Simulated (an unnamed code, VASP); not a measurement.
Au in VASP and in the unnamed code

The input INCAR:

```
ALGO = Fast
EDIFF = 1E-6
ENCUT = 520
GGA = PE
ISIF = 2
ISMEAR = 0
LASPH = True
LCHARG = True
LELF = True
LREAL = False
LVHAR = True
LWAVE = False
NBANDS = 12
NELM = 60
PREC = Accurate
SIGMA = 0.15
```

File KPOINTS:

```
k-points
0
Gamma
  22 22 22
```

POSCAR

```
Au
1.0
    0.0000000000      1.8224250682      2.5769090465
    1.8224250682      0.0000000000      2.5769090465
    1.8224250682      1.8224250682      0.0000000000
Au
1
Direct
    0.0000000000      0.0000000000      0.0000000000
```

Input for the unnamed code:

```yaml
crystal:
  lattice:
    - [0.0, 1.8224250682, 2.5769090465]
    - [1.8224250682, 0.0, 2.5769090465]
    - [1.8224250682, 1.8224250682, 0.0]
  atoms:
    - { symbol: Au, position: [0.0, 0.0, 0.0] }
basis:
  ecutwfc: 420
kpoints:
  mp_grid: { grid: [22, 22, 22] }
hamiltonian:
  xc: pbe
scf:
  occupations: { method: gaussian, width: 0.15 }
output:
  forces: true
  stress: true
  eigenvalues: true
```

Alike in both runs: task single point; functional PBE; k mesh 22 × 22 × 22; occupations gaussian, width 0.15 eV; no spin polarisation.

|  | VASP | unnamed code |
| --- | --- | --- |
| version | VASP 6.6.1 | unnamed code |
| potentials or method | VASP PAW PBE potentials, release 64 (Au) | scalar-relativistic, plane waves, PAW |
| plane-wave cutoff (eV) | 520 | 420 |
| valence electrons in the cell | 11 | 19 |

VASP gave:

```
gap on the k mesh at the Fermi level (eV)                     : none
pressure (GPa)                                                : 22.1
traceless stress, the component that is largest in VASP (GPa) : -25.63
```

Question: Estimate the unnamed code's values.

Answer: gap on the k mesh at the Fermi level (eV): none; pressure (GPa): 22.4; traceless stress, the component that is largest in VASP (GPa): -25.76.

A gap of «none» marks a metal or a gap that the smearing closes. The functional is the same, so the differences come from potentials, cutoffs and numerics. VASP's potentials hold 11 valence electrons a cell and the unnamed code's 19, so a difference there can come from the potentials and not from the codes.

Spin-orbit coupling is off throughout.

Run times:

|  | VASP | unnamed code |
| --- | --- | --- |
| wall time | not given | 11 s |
| run on | 1 core | 1 thread |
| processor | Intel Xeon 6975P-C (Granite Rapids) | Arm Neoverse V1 |
| launch command | `mpirun -np 1 vasp_std > vasp.out` | `dft run input.yaml --threads 1 --pin off --max-ram 2560MiB --backend cpu --events-out ev --progress --plain --runs-dir out` |

Each run was timed once on a host shared with other jobs, which can slow it. A run may also have computed things that aren't shown. The unnamed code was a development build. These times show the scale of the cost.
